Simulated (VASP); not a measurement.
Be3SbAs, 5 atoms in the cell. It takes space group Pm-3m (No. 221, cubic). The conventional cell has a = 4.621 Å, b = 4.621 Å, c = 4.621 Å, α = 90.00°, β = 90.00°, γ = 90.00°. Within 4.3 Å of As (site symmetry m-3m) lie 12 Be at 3.27 Å and 8 Sb at 4.00 Å. Sb (site symmetry m-3m) has 6 Be at 2.31 Å within 3.1 Å. Be (site symmetry 4/mmm) has 2 Sb at 2.31 Å within 3.1 Å. 

* Program: VASP 6.6.1
* Task: single point
* Functional: LDA
* Potentials or basis: VASP PAW LDA potentials, release 64 (As, Sb, Be)
* Cutoff: 600 eV
* k mesh: 4 × 4 × 4
* Occupations: gaussian, width 0.05 eV
* Spin: no spin polarisation
* Dipole correction: no
* Further INCAR settings: ALGO = Normal; EDIFF = 1e-06; NBANDS = 16

Potentials or basis: VASP PAW LDA potentials, release 64 (As, Sb, Be).

Launch:

```console
$ cat potpaw_LDA.64/As/POTCAR potpaw_LDA.64/Sb/POTCAR potpaw_LDA.64/Be/POTCAR > POTCAR
$ mpirun -np 1 vasp_std > vasp.out
```

Hardware: 1 thread of Intel Xeon 8481C, with other jobs on the host.

Task: How long does it take, and how much memory?

Result: It took 13 s on 1 thread of Intel Xeon 8481C, on a shared host, peak memory 0.2 GiB. Counts: scf iterations 13, k points 10.
